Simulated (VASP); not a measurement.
Set up this calculation in VASP 6.6.1, as the native input.

| Quantity | Value |
| --- | --- |
| Task | single point |
| Functional | PBE |
| Potentials or basis | VASP PAW PBE potentials, release 64 (P) |
| Cutoff | 520 eV |
| k mesh | 6 × 6 × 6 |
| Occupations | gaussian, width 0.1 eV |
| Spin | no spin polarisation |
| Dipole correction | no |
| Further INCAR settings | ALGO = Normal; EDIFF = 1e-07; NBANDS = 18 |

The structure of P lies in POSCAR:

```
P
1.0
    1.9664915900     -3.4536998800      0.0000000000
    1.9664915900      3.4536998800      0.0000000000
    0.0000000000      0.0000000000      3.7240019200
P
4
Direct
    0.7500000000      0.2500000000      0.3554073800
    0.2500000000      0.7500000000      0.6445926200
    0.0000000000      0.0000000000      0.0000000000
    0.5000000000      0.5000000000      0.0000000000
```

The cell was generated, and may not be a known phase.

One way to write it, as run:

INCAR

```
SYSTEM = P
PREC     = Accurate       ! precision mode
ENCUT    = 520            ! plane-wave cutoff, eV
EDIFF    = 1E-7           ! SCF threshold, eV
ISMEAR   = 0              ! smearing method
SIGMA    = 0.1            ! smearing width, eV
LREAL    = .FALSE.        ! projectors in reciprocal space
LASPH    = .TRUE.         ! aspherical terms in the spheres
NELM     = 60             ! most SCF steps
ALGO     = Normal         ! electronic algorithm
ISIF     = 2              ! what is computed and relaxed
LWAVE    = .FALSE.        ! write WAVECAR
LCHARG   = .FALSE.        ! write CHGCAR
GGA      = PE             ! functional
NBANDS   = 18             ! bands
```

KPOINTS

```
regular mesh
0
G
  6 6 6
  0 0 0
```

Potentials or basis: VASP PAW PBE potentials, release 64 (P).

The run is started by

```sh
$ cat potpaw_PBE.64/P/POTCAR > POTCAR
$ mpirun -np 1 vasp_std > vasp.out
```

It gave:

* Pressure: 43.5 GPa
* Largest force: 1.822 eV/Å
* Band gap on the k mesh: zero (bands 10 and 11 overlap by 4.20 eV)

Caveat: the stress differs along the axes, from 19 to 75 GPa; forces of over 1 eV/Å act on the atoms, so gaps and moduli don't describe the material at rest.

Wall time 44 s on 1 thread of Intel(R) Xeon(R) Platinum 8488C (Sapphire Rapids) (shared host), peak memory 0.17 GiB.
